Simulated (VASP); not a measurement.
Here is a VASP 6.6.1 calculation.

File INCAR:

```
ALGO     = Normal         # electronic algorithm
EDIFF    = 1E-7           # SCF threshold, eV
EDIFFG   = -0.005         # ionic threshold
ENCUT    = 500            # plane-wave cutoff, eV
GGA      = CA             # functional
GGA_COMPAT= False        
IBRION   = 2              # ionic algorithm
ISIF     = 3              # what is computed and relaxed
ISMEAR   = -1             # smearing method
LASPH    = True           # aspherical terms in the spheres
LCHARG   = False          # write CHGCAR
LREAL    = False          # projectors in reciprocal space
LWAVE    = False          # write WAVECAR
NELM     = 120            # most SCF steps
NELMIN   = 4            
NSW      = 60             # ionic steps
PREC     = Accurate       # precision mode
SIGMA    = 0.1            # smearing width, eV
```

The input KPOINTS:

```
k-points
0
Gamma
  12 12 12
```

The input POSCAR:

```
YSb
1.0
    0.0000000000      3.1072325060      3.1072325060
    3.1072325060      0.0000000000      3.1072325060
    3.1072325060      3.1072325060      0.0000000000
Y Sb
1 1
Direct
    0.0000000000      0.0000000000      0.0000000000
    0.2500000000      0.2500000000      0.2500000000
```

Potentials or basis: VASP PAW LDA potentials, release 64 (Y_sv, Sb).

Command:

```sh
$ cat potpaw_LDA.64/Y_sv/POTCAR potpaw_LDA.64/Sb/POTCAR > POTCAR
$ mpirun -np 1 vasp_std > vasp.out
```

**Question.** What does it give for the relaxed cell?

**Answer.** a = 4.807 Å, b = 4.807 Å, c = 4.807 Å, α = 60.00°, β = 60.00°, γ = 60.00°.

**Question.** Estimate the band gap on the k mesh.

**Answer.** 1.30 eV.

**Question.** What does it give for the space group after relaxing (to 0.1 Å)?

**Answer.** F-43m (No. 216).

**Question.** Estimate the relaxed volume.

**Answer.** 39.27 Å³/atom.

Final structure:
```
Y Sb
1.0
     0.00000    3.39902    3.39902
     3.39902    0.00000    3.39902
     3.39902    3.39902    0.00000
Y Sb
1 1
Cartesian
  0.0000 0.0000 0.0000
  1.6995 1.6995 1.6995
```

Caveat: the volume moved by over 15 % at a fixed basis, so the end points are rough; spin-orbit coupling is left out, which moves the levels of the heavy elements. A k mesh can miss the band edges.

Run time: the LDA cell relaxation behind this (2 atoms in its input) took 4.3 min of wall time on one MPI rank of Intel Xeon 8481C. The host was shared with other jobs.
